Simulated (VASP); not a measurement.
A run of VASP 6.6.1 is set up as follows.

The input INCAR:

```
SYSTEM = MoS2
  PREC = Accurate
  ENCUT = 520
  EDIFF = 1E-7
  ISMEAR = 1
  SIGMA = 0.166
  LREAL = .False.
  LASPH = .True.
  NELM = 60
  ALGO = Normal
  ISIF = 2
  LWAVE = .False.
  LCHARG = .False.
  GGA = PS
  NBANDS = 35
```

File KPOINTS:

```
regular mesh
0
Gamma
  12 12 2
  0 0 0
```

File POSCAR:

```
MoS2
1.0
    3.1102000000      0.0000000000      0.0000000000
   -1.5551000000      2.6935122108      0.0000000000
    0.0000000000      0.0000000000     12.9474000000
Mo S
2 4
Direct
    0.3333333333      0.6666666667      0.2500000000
    0.6666666667      0.3333333333      0.7500000000
    0.3333333333      0.6666666667      0.6259932117
    0.6666666667      0.3333333333      0.1259932117
    0.3333333333      0.6666666667      0.8740067883
    0.6666666667      0.3333333333      0.3740067883
```

Potentials or basis: VASP PAW PBE potentials, release 64 (Mo_sv, S).

Command:

```bash
$ cat potpaw_PBE.64/Mo_sv/POTCAR potpaw_PBE.64/S/POTCAR > POTCAR
$ mpirun -np 1 vasp_std > vasp.out
```

Q: Predict the pressure.

A: -1.8 GPa.

Q: What does it give for the band gap on the k mesh?

A: 1.15 eV (least direct gap 1.93 eV).

Q: Estimate the largest force.

A: 0.650 eV/Å.

Stress tensor (GPa, compression positive):
```
 0.60  0.00  0.00
 0.00  0.60  0.00
 0.00  0.00 -6.52
```

Caveat: the stress differs along the axes, from -7 to 1 GPa; the PAW data sets were made with another functional, which shifts forces and pressure a little; this functional lacks dispersion, which binds layers or chains, so the pressure and a relaxed spacing across them are unreliable. A k mesh can miss the band edges.

The PBEsol single point behind this (6 atoms in its input) took 92 s (wall time) on one MPI rank of Intel Xeon Platinum 8488C (Sapphire Rapids). The host was shared with other jobs.
